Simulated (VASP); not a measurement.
# Pd (Im-3m) in VASP: a series of runs, part 3 of 3

VASP 6.6.1.

### 4 Single point, PBE (16.72 Å³/atom)

This run uses another cell than the first one, of 16.72 Å³/atom.

Input file INCAR:

```
  PREC = Accurate
  ENCUT = 500
  EDIFF = 1E-6
  ISMEAR = -1
  SIGMA = 0.1
  LREAL = False
  LASPH = True
  NELM = 120
  ALGO = Normal
  ISIF = 2
  LWAVE = False
  LCHARG = False
  GGA = PE
  NBANDS = 11
  GGA_COMPAT = False
```

Input file KPOINTS:

```
regular mesh
0
Gamma
  23 23 23
```

Input file POSCAR:

```
Pd
1.0
   -1.6109089964      1.6109089964      1.6109089964
    1.6109089964     -1.6109089964      1.6109089964
    1.6109089964      1.6109089964     -1.6109089964
Pd
1
Direct
    0.0000000000      0.0000000000      0.0000000000
```

Potentials or basis: VASP PAW PBE potentials, release 64 (Pd).

The run is started by

```sh
> cat potpaw_PBE.64/Pd/POTCAR > POTCAR
> mpirun -np 1 vasp_std > vasp.out
```

OUTCAR:

```text
PREC = Accurate
   ENCUT = 500
   EDIFF = 1E-6
   ISMEAR = -1
   LREAL = False
   LASPH = True
   NELM = 120
   ISIF = 2
   GGA = PE

 ion  position               nearest neighbor table
   1  0.000  0.000  0.000-

  LATTYP: Found a body centered cubic cell.
 ALAT       =     3.2218179928

  Lattice vectors:

 A1 = (  -1.6109089964,   1.6109089964,   1.6109089964)
 A2 = (   1.6109089964,  -1.6109089964,   1.6109089964)
 A3 = (   1.6109089964,   1.6109089964,  -1.6109089964)

Analysis of symmetry for initial positions (statically):
=====================================================================
 Subroutine PRICEL returns:
 Original cell was already a primitive cell.

 Routine SETGRP: Setting up the symmetry group for a
 body centered cubic supercell.

 Subroutine GETGRP returns: Found 48 space group operations
 (whereof 48 operations were pure point group operations)
 out of a pool of 48 trial point group operations.

The static configuration has the point symmetry O_h .

Analysis of symmetry for dynamics (positions and initial velocities):
=====================================================================
 Subroutine PRICEL returns:
 Original cell was already a primitive cell.

 Routine SETGRP: Setting up the symmetry group for a
 body centered cubic supercell.

 Subroutine GETGRP returns: Found 48 space group operations
 (whereof 48 operations were pure point group operations)
 out of a pool of 48 trial point group operations.

The dynamic configuration has the point symmetry O_h .

 Subroutine INISYM returns: Found 48 space group operations
 (whereof 48 operations are pure point group operations),
 and found     1 'primitive' translations

----------------------------------------------------------------------------------------

                                     Primitive cell

  volume of cell :      16.7214

  direct lattice vectors                    reciprocal lattice vectors
    -1.610908996  1.610908996  1.610908996     0.000000000  0.310383765  0.310383765
     1.610908996 -1.610908996  1.610908996     0.310383765  0.000000000  0.310383765
     1.610908996  1.610908996 -1.610908996     0.310383765  0.310383765  0.000000000

  length of vectors
     2.790176228  2.790176228  2.790176228     0.438948931  0.438948931  0.438948931

  position of ions in fractional coordinates (direct lattice)
     0.000000000  0.000000000  0.000000000

  ion indices of the primitive-cell ions
   primitive index   ion index
                 1           1

----------------------------------------------------------------------------------------

 KPOINTS: regular mesh

Automatic generation of k-mesh.
 Grid dimensions read from file:
 generate k-points for:   23   23   23

 Generating k-lattice:

  Cartesian coordinates                     Fractional coordinates (reciprocal lattice)
     0.000000000  0.013494946  0.013494946     0.043478261  0.000000000  0.000000000
     0.013494946  0.000000000  0.013494946     0.000000000  0.043478261  0.000000000
     0.013494946  0.013494946  0.000000000     0.000000000  0.000000000  0.043478261

  Length of vectors
     0.019084736  0.019084736  0.019084736

  Shift w.r.t. Gamma in fractional coordinates (k-lattice)
     0.000000000  0.000000000  0.000000000

 Subroutine IBZKPT returns following result:
 ===========================================

 Found    364 irreducible k-points:

 Following reciprocal coordinates:
            Coordinates               Weight
  0.000000  0.000000  0.000000      1.000000
  0.043478  0.000000  0.000000     12.000000
  0.086957  0.000000  0.000000     12.000000
  0.130435  0.000000  0.000000     12.000000
  0.173913  0.000000  0.000000     12.000000
  0.217391  0.000000  0.000000     12.000000
[... 16 lines left out ...]
  0.478261  0.043478  0.000000     24.000000
  0.086957  0.086957  0.000000     24.000000
 [... further k-points ...]
   k-points           NKPTS =    364   k-points in BZ     NKDIM =    364   number of bands    NBANDS=     11
   number of dos      NEDOS =    301   number of ions     NIONS =      1
   total plane-waves  NPLWV =   8000
   dimension x,y,z NGX =    20 NGY =   20 NGZ =   20
   dimension x,y,z NGXF=    40 NGYF=   40 NGZF=   40
   ions per type =               1
   NGX,Y,Z   is equivalent  to a cutoff of  11.92, 11.92, 11.92 a.u.
   NGXF,Y,Z  is equivalent  to a cutoff of  23.83, 23.83, 23.83 a.u.
 SYSTEM =  unknown system
   PREC   = accura    normal or accurate (medium, high low for compatibility)
   ISTART =      0    job   : 0-new  1-cont  2-samecut
   ICHARG =      2    charge: 1-file 2-atom 10-const
   ISPIN  =      1    spin polarized calculation?
   LNONCOLLINEAR =      F non collinear calculations
   LSORBIT =      F    spin-orbit coupling
   LASPH  =      T    aspherical Exc in radial PAW
   ENCUT  =  500.0 eV  36.75 Ry    6.06 a.u.   5.09  5.09  5.09*2*pi/ulx,y,z
   NELM   =    120;   NELMIN=  2; NELMDL= -5     # of ELM steps
   EDIFF  = 0.1E-05   stopping-criterion for ELM
   LREAL  =      F    real-space projection
   EDIFFG = 0.1E-04   stopping-criterion for IOM
   NSW    =      0    number of steps for IOM
   IBRION =     -1    ionic relax: 0-MD 1-quasi-New 2-CG
   NFREE  =      0    steps in history (QN), initial steepest desc. (CG)
   ISIF   =      2    stress and relaxation
   ISYM   =      2    0-nonsym 1-usesym 2-fastsym
   POTIM  = 0.5000    time-step for ionic-motion
   TEBEG  =    0.0;   TEEND  =   0.0 temperature during run
   PSTRESS=    0.0 pullay stress
   NELECT =      10.0000    total number of electrons
   NUPDOWN=      -1.0000    fix difference up-down
   EMIN   =  10.00;   EMAX   =-10.00  energy-range for DOS
   EFERMI =   0.00;   METHOD = LEGACY
   ISMEAR =    -1;   SIGMA  =   0.10  broadening in eV -4-tet -1-fermi 0-gaus
   EFERMI_NEDOS =   21; number of points for ismear=-14 and -15
   IALGO  =     38    algorithm
   IMIX   =      4    mixing-type and parameters
     AMIX     =   0.40;   BMIX     =  1.00
     AMIX_MAG =   1.60;   BMIX_MAG =  1.00
  volume/ion in A,a.u.               =      16.72       112.84
  Fermi-wavevector in a.u.,A,eV,Ry     =   1.379274  2.606450 25.883673  1.902396
  Thomas-Fermi vector in A             =   2.504258
   LORBIT       =      0    0 simple, 1 ext, 2 COOP (PROOUT), +10 PAW based schemes
   GGA     = PE    functional components
   LHFCALC =     F    Hartree Fock is set to
   AEXX    =    0.0000 exact exchange contribution
   IVDW    =     0    specifies the selected vdW correction
   LEPSILON=     F    determine dielectric tensor
   LRPA    =     F    only Hartree local field effects (RPA)
 non-spin polarized calculation
  energy-cutoff  :      500.00
  volume of cell :       16.72
 maximum number of plane-waves:       437
   NGX = 11   NGY = 11   NGZ = 11

 number of electron      10.0000000 magnetization

 number of electron       9.9999995 magnetization

 Free energy of the ion-electron system (eV)
  ---------------------------------------------------
  ext. energy  EPLUGINS =         0.00000000
  ---------------------------------------------------
  free energy    TOTEN  =        -5.15075216 eV

  energy without entropy =       -5.10190653  energy(sigma->0) =       -5.12632935

 E-fermi :   7.8207     XC(G=0): -12.4108

 val. band max:        7.8182797819   @ k =  -0.3913   0.4783   0.0435
 cond. band min:       7.8229725180   @ k =   0.4348   0.0870   0.0000
 fundamental gap:      0.0046927362
 Fermi energy:         7.8206922016

 k-point     1 :       0.0000    0.0000    0.0000
  band No.  band energies     occupation
      1       1.6051      2.00000
      2       5.3830      2.00000
      3       5.3830      2.00000
      4       5.3830      2.00000
      5       7.0306      1.99926
      6       7.0306      1.99926
      7      26.8767      0.00000
      8      26.8767      0.00000
      9      26.8767      0.00000
     10      34.1595      0.00000
     11      34.1595      0.00000
[... 309 lines left out ...]
 k-point    24 :       0.0870    0.0870    0.0000
  band No.  band energies     occupation
      1       2.3512      2.00000
      2       5.2190      2.00000
      3       5.2963      2.00000
      4       5.9260      2.00000
      5       6.8067      1.99992
      6       7.0703      1.99890
      7      25.7243      0.00000
      8      26.3618      0.00000
      9      27.5119      0.00000
     10      30.2588      0.00000
     11      31.3186      0.00000

 [... further k-points ...]

------------------------ aborting loop because EDIFF is reached ----------------------------------------

  FORCE on cell =-STRESS in cart. coord.  units (eV):
  Direction    XX          YY          ZZ          XY          YZ          ZX
  --------------------------------------------------------------------------------------
  -------------------------------------------------------------------------------------
  Total       -1.0752986     -1.0752986     -1.0752986      0.0000000     -0.0000000      0.0000000
  in kB     -103.0306969   -103.0306969   -103.0306969      0.0000000     -0.0000000      0.0000000
  external PRESSURE =    -103.0306969 kB  Pullay stress =       0.0000000 kB

 VOLUME and BASIS-vectors are now :
 -----------------------------------------------------------------------------
  energy-cutoff  :      500.00
  volume of cell :       16.72
      direct lattice vectors                 reciprocal lattice vectors
    -1.610908996  1.610908996  1.610908996     0.000000000  0.310383765  0.310383765
     1.610908996 -1.610908996  1.610908996     0.310383765  0.000000000  0.310383765
     1.610908996  1.610908996 -1.610908996     0.310383765  0.310383765  0.000000000

 POSITION                                       TOTAL-FORCE (eV/Angst)
 -----------------------------------------------------------------------------------
      0.00000      0.00000      0.00000        -0.000000      0.000000     -0.000000
 -----------------------------------------------------------------------------------
    total drift:                                0.000000     -0.000000      0.000000

  FREE ENERGIE OF THE ION-ELECTRON SYSTEM (eV)
  ---------------------------------------------------
  free  energy   TOTEN  =        -5.1507521580 eV

  energy  without entropy=       -5.1019065337  energy(sigma->0) =       -5.12632935
```

OSZICAR:

```text
N       E                     dE             d eps       ncg     rms          rms(c)
DAV:   1     0.408008685001E+02    0.40801E+02   -0.49239E+03  8064   0.805E+02
DAV:   2    -0.480347903200E+01   -0.45604E+02   -0.43999E+02  9001   0.174E+02
DAV:   3    -0.537546152013E+01   -0.57198E+00   -0.57060E+00  9518   0.210E+01
DAV:   4    -0.537851596814E+01   -0.30544E-02   -0.30541E-02  9539   0.162E+00
DAV:   5    -0.537855689871E+01   -0.40931E-04   -0.40930E-04 10191   0.166E-01    0.538E+00
DAV:   6    -0.515748654246E+01    0.22107E+00   -0.10858E+00  9523   0.811E+00    0.265E+00
DAV:   7    -0.515288700369E+01    0.45995E-02   -0.29729E-03  9774   0.571E-01    0.151E+00
DAV:   8    -0.515074417651E+01    0.21428E-02   -0.83023E-04  9627   0.197E-01    0.256E-02
DAV:   9    -0.515074971148E+01   -0.55350E-05   -0.64941E-06 10689   0.213E-02    0.836E-03
DAV:  10    -0.515075222911E+01   -0.25176E-05   -0.11118E-06  9665   0.107E-02    0.809E-04
DAV:  11    -0.515075215803E+01    0.71080E-07   -0.11790E-08  5675   0.767E-04
   1 F= -.51507522E+01 E0= -.51263293E+01  d E =-.488456E-01
```

stdout:

```text
POSCAR found type information on POSCAR Pd
 POSCAR found :  1 types and       1 ions
 scaLAPACK will be used
 LDA part: xc-table for (Slater+PW92), standard interpolation
 POSCAR, INCAR and KPOINTS ok, starting setup
 FFT: planning ... GRIDC
 FFT: planning ... GRID_SOFT
 FFT: planning ... GRID
 WAVECAR not read
 entering main loop
```

Run time: 41 s. Hardware: 1 thread of Intel Xeon 8481C, shared host; peak memory 0.17 GiB.

Results:

```
Free energy            : -5.1508 eV
Pressure               : -10.3 GPa
Band gap on the k mesh : zero (bands 5 and 6 overlap by 1.34 eV)
```

Caveat: the cell stands under tension.

### 5 Single point, PBE (17.34 Å³/atom)

This run uses another cell than the first one, of 17.34 Å³/atom.

Input file INCAR:

```
SYSTEM = Pd
ALGO = Normal ; EDIFF = 1E-6
ENCUT = 500 ; GGA = PE
GGA_COMPAT = .False. ; ISIF = 2
ISMEAR = -1 ; LASPH = .True.
LCHARG = .False. ; LREAL = .False.
LWAVE = .False. ; NBANDS = 11
NELM = 120 ; PREC = Accurate
SIGMA = 0.1
```

Input file KPOINTS:

```
k-points
0
Gamma
  23 23 23
  0 0 0
```

Input file POSCAR:

```
Pd
1.0
   -1.6305561644      1.6305561644      1.6305561644
    1.6305561644     -1.6305561644      1.6305561644
    1.6305561644      1.6305561644     -1.6305561644
Pd
1
Direct
    0.0000000000      0.0000000000      0.0000000000
```

Potentials or basis: VASP PAW PBE potentials, release 64 (Pd).

The run is started by

```sh
> cat potpaw_PBE.64/Pd/POTCAR > POTCAR
> mpirun -np 1 vasp_std > vasp.out
```

OUTCAR:

```text
SYSTEM = Pd
   EDIFF = 1E-6
   ENCUT = 500
   GGA = PE
   ISIF = 2
   ISMEAR = -1
   LASPH = .True.
   LREAL = .False.
   NELM = 120
   PREC = Accurate

 ion  position               nearest neighbor table
   1  0.000  0.000  0.000-

  LATTYP: Found a body centered cubic cell.
 ALAT       =     3.2611123288

  Lattice vectors:

 A1 = (  -1.6305561644,   1.6305561644,   1.6305561644)
 A2 = (   1.6305561644,  -1.6305561644,   1.6305561644)
[... 515 lines left out ...]
     11      30.3492      0.00000

 [... further k-points ...]

------------------------ aborting loop because EDIFF is reached ----------------------------------------

  FORCE on cell =-STRESS in cart. coord.  units (eV):
  Direction    XX          YY          ZZ          XY          YZ          ZX
  --------------------------------------------------------------------------------------
  -------------------------------------------------------------------------------------
  Total       -1.4688167     -1.4688167     -1.4688167     -0.0000000     -0.0000000      0.0000000
  in kB     -135.7097032   -135.7097032   -135.7097032     -0.0000000     -0.0000000      0.0000000
  external PRESSURE =    -135.7097032 kB  Pullay stress =       0.0000000 kB

 VOLUME and BASIS-vectors are now :
 -----------------------------------------------------------------------------
  energy-cutoff  :      500.00
  volume of cell :       17.34
      direct lattice vectors                 reciprocal lattice vectors
    -1.630556164  1.630556164  1.630556164     0.000000000  0.306643838  0.306643838
     1.630556164 -1.630556164  1.630556164     0.306643838  0.000000000  0.306643838
     1.630556164  1.630556164 -1.630556164     0.306643838  0.306643838  0.000000000

 POSITION                                       TOTAL-FORCE (eV/Angst)
 -----------------------------------------------------------------------------------
      0.00000      0.00000      0.00000        -0.000000     -0.000000     -0.000000
 -----------------------------------------------------------------------------------
    total drift:                                0.000000      0.000000      0.000000

  FREE ENERGIE OF THE ION-ELECTRON SYSTEM (eV)
  ---------------------------------------------------
  free  energy   TOTEN  =        -5.1044519329 eV

  energy  without entropy=       -5.0528777941  energy(sigma->0) =       -5.07866486
```

Run time: 28 s. Hardware: 1 thread of Intel Xeon 8481C, shared host; peak memory 0.19 GiB.

Results:

```
Free energy            : -5.1045 eV
Pressure               : -13.6 GPa
Band gap on the k mesh : zero (bands 5 and 6 overlap by 1.25 eV)
```

Caveat: the cell stands under tension.

### 6 Overview

```csv
cell,gap on the mesh (eV),pressure (GPa)
"a = 2.645 Å, angles 109.5°, 1 atom",none,16.4
"a = 2.755 Å, angles 109.5°, 1 atom",none,-6.0
"a = 2.790 Å, angles 109.5°, 1 atom",none,-10.3
"a = 2.824 Å, angles 109.5°, 1 atom",none,-13.6
```

Alike in all rows: task single point; level PBE; potentials or basis VASP PAW PBE potentials, release 64 (Pd); no spin polarisation; k mesh 23 × 23 × 23; cutoff (eV) 500; smearing fermi-dirac 0.1 eV.

Caveats: the cell stands under tension (at least some runs); the cell stands under pressure (at least some runs).

Total energies depend on the potentials used, so only differences within one code and one set of settings carry meaning.
